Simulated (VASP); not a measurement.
Cu, 2 atoms in the cell. Symmetry: I4/mmm, No. 139, tetragonal system. The conventional cell has a = 2.413 Å, b = 2.413 Å, c = 3.760 Å, α = 90.00°, β = 90.00°, γ = 90.00°. Cu (site symmetry 4/mmm) has 12 Cu at 2.41 to 2.54 Å within 3.2 Å.  This cell differs from its parent crystal: biaxial strain in the a-b plane: -6.0 %.

```yaml
Program: VASP 6.6.1
Task: single point
Functional: PBE
Potentials_or_basis: VASP PAW PBE potentials, release 64 (Cu)
Cutoff: 520 eV
k_mesh: 20 × 20 × 14
Occupations: gaussian, width 0.1 eV
Spin: no spin polarisation
Dipole_correction: no
Further_INCAR_settings: ALGO = Fast; EDIFF = 1e-06; NBANDS = 18
```

Potentials or basis: VASP PAW PBE potentials, release 64 (Cu).

Run with:

```bash
$ cat potpaw_PBE.64/Cu/POTCAR > POTCAR
$ mpirun -np 1 vasp_std > vasp.out
```

Hardware: 1 thread of AMD EPYC 7R43 64-Core Processor (Zen 3), on a shared host.

Q: How long does it take, and how much memory?

A: It took 3.8 min on 1 thread of AMD EPYC 7R43 64-Core Processor (Zen 3), with other jobs on the host, peak memory 0.23 GiB. Counts: scf iterations 14, k points 528.
